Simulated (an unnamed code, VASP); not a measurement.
# One calculation of GdTl3, two programs

```
Gd Tl
1.0
     4.73804    4.73804    0.00000
     0.00000    4.73804    4.73804
     4.73804    0.00000    4.73804
Gd Tl
2 6
Direct
  0.00000 0.00000 0.00000
  0.50000 0.50000 0.50000
  0.00000 0.50000 0.00000
  0.50000 0.00000 0.50000
  0.00000 0.00000 0.50000
  0.50000 0.50000 0.00000
  0.00000 0.50000 0.50000
  0.50000 0.00000 0.00000
```

Alike in both runs: task single point; functional r2SCAN; k mesh 4 × 4 × 4; occupations fermi-dirac, width 0.0112 eV; collinear spin.

|  | VASP | unnamed code |
| --- | --- | --- |
| version | VASP 6.6.1 | unnamed code |
| potentials or method | VASP PAW PBE potentials, release 64 (Gd, Tl_d) | PAW plane waves |
| plane-wave cutoff (eV) | 520 | 500 |
| valence electrons in the cell | 114 | 114 |

The unnamed code gave:

```
pressure (GPa)                                                : 0.6
net moment per atom (μB)                                      : 0.00
size of the moment on the site where the two differ most (μB) : 7.21
```

Q: What did VASP give for the same quantities?

A: Pressure (GPa): 0.6; net moment per atom (μB): 0.00; size of the moment on the site where the two differ most (μB): 6.89.

VASP's potentials were made for PBE, not for r2SCAN. Site moments also hang on the region over which each program counts them. The unnamed code's warnings: stability check not made.

Spin-orbit coupling is off throughout.
